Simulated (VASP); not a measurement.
Here is a VASP 6.6.1 calculation.

The input POSCAR:

```
B6As
1.0
    2.9776821210      1.7191655741      3.8258677188
   -2.9776821210      1.7191655741      3.8258677188
    0.0000000000     -3.4383311482      3.8258677188
B As
12 2
Direct
    0.0165447422      0.0165447422      0.3252663953
    0.0165447422      0.3252663953      0.0165447422
    0.8212373061      0.2734801259      0.8212373061
    0.8212373061      0.8212373061      0.2734801259
    0.2734801259      0.8212373061      0.8212373061
    0.7265198741      0.1787626939      0.1787626939
    0.1787626939      0.7265198741      0.1787626939
    0.1787626939      0.1787626939      0.7265198741
    0.9834552578      0.6747336047      0.9834552578
    0.9834552578      0.9834552578      0.6747336047
    0.6747336047      0.9834552578      0.9834552578
    0.3252663953      0.0165447422      0.0165447422
    0.6008622162      0.6008622162      0.6008622162
    0.3991377838      0.3991377838      0.3991377838
```

File INCAR.step1:

```
ALGO = Normal
EDIFF = 1E-4
ENCUT = 600
GGA = PE
ISMEAR = 0
LASPH = True
LCHARG = False
LREAL = False
LWAVE = True
NELM = 100
PREC = Accurate
SIGMA = 0.02
```

Contents of INCAR.step2:

```
ALGO = Normal
EDIFF = 1E-6
EDIFFG = -0.01
ENCUT = 600
IBRION = 2
ISIF = 4
ISMEAR = 0
ISTART = 1
LASPH = True
LCHARG = False
LMIXTAU = True
LREAL = False
LWAVE = False
METAGGA = R2SCAN
NELM = 100
NSW = 50
PREC = Accurate
SIGMA = 0.02
```

The input KPOINTS:

```
k-points
0
Gamma
  6 6 6
```

Potentials or basis: VASP PAW PBE potentials, release 64 (B, As).

Run with:

```bash
$ cat potpaw_PBE.64/B/POTCAR potpaw_PBE.64/As/POTCAR > POTCAR
$ cp INCAR.step1 INCAR
$ mpirun -np 1 vasp_std > vasp.out
$ cp INCAR.step2 INCAR
$ mpirun -np 1 vasp_std > vasp.out
```

Problem. Predict the band gap on the k mesh.

Solution. 2.94 eV (least direct gap 2.99 eV).

Forces on the atoms (eV/Å):
```
B    0.000 -0.005 -0.002
B   -0.005  0.003 -0.002
B    0.002 -0.001 -0.006
B    0.000  0.002 -0.006
B   -0.002 -0.001 -0.006
B    0.002  0.001  0.006
B   -0.002  0.001  0.006
B    0.000 -0.002  0.006
B    0.005 -0.003  0.002
B    0.000  0.005  0.002
B   -0.005 -0.003  0.002
B    0.005  0.003 -0.002
As   0.000  0.000 -0.003
As   0.000  0.000  0.003
```

Caveat: the PAW data sets were made with another functional, which shifts forces and pressure a little. A k mesh can miss the band edges.

Time and hardware: the r2SCAN cell relaxation behind this (14 atoms in its input) took 60 min (wall time) on one MPI rank of virtual AMD Turin. The host was shared, so the time is rough.
